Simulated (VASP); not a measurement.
Input of a VASP 6.6.1 run:

File INCAR:

```
PREC = Accurate
ENCUT = 600
EDIFF = 1E-6
ISMEAR = 0
SIGMA = 0.2
LREAL = False
LASPH = True
NELM = 80
ALGO = Normal
ISIF = 3
LWAVE = False
LCHARG = False
GGA = PE
IBRION = 2
NSW = 36
EDIFFG = -0.08
```

File KPOINTS:

```
regular mesh
0
Gamma
  4 4 3
```

Contents of POSCAR:

```
Be7Te
1.0
    4.4250834300      0.0000000000      0.0000000000
   -2.2125417200      3.8322346700      0.0000000000
    0.0000000000      0.0000000000      5.3515710100
Be Te
7 1
Direct
    0.7450971400      0.0000000000      0.7134875400
    0.0000000000      0.7450971400      0.7134875400
    0.2549028600      0.2549028600      0.7134875400
    0.7450971400      0.0000000000      0.2865124600
    0.0000000000      0.7450971400      0.2865124600
    0.2549028600      0.2549028600      0.2865124600
    0.0000000000      0.0000000000      0.5000000000
    0.0000000000      0.0000000000      0.0000000000
```

Potentials or basis: VASP PAW PBE potentials, release 64 (Be, Te).

Command:

```bash
$ cat potpaw_PBE.64/Be/POTCAR potpaw_PBE.64/Te/POTCAR > POTCAR
$ mpirun -np 1 vasp_std > vasp.out
```

Task: Predict the relaxed cell.

Result: a = 3.839 Å, b = 3.839 Å, c = 7.837 Å, α = 90.00°, β = 90.00°, γ = 120.00°.

Task: What does it give for the space group after relaxing (to 0.1 Å)?

Result: P-62m (No. 189).

Stress tensor (GPa, compression positive):
```
-0.10  0.00  0.00
 0.00 -0.10  0.00
 0.00  0.00  0.66
```

Caveat: the k points lie up to 0.47 Å⁻¹ apart in the final cell, too coarse for converged energies and pressures of a metal; a cell axis changed by over 15 % at a fixed basis, so the end point is rough.

The PBE cell relaxation behind this (8 atoms in its input) needed 2.5 min on one MPI rank of Intel Xeon Platinum 8488C (Sapphire Rapids). The host was shared with other jobs, which can slow a run.
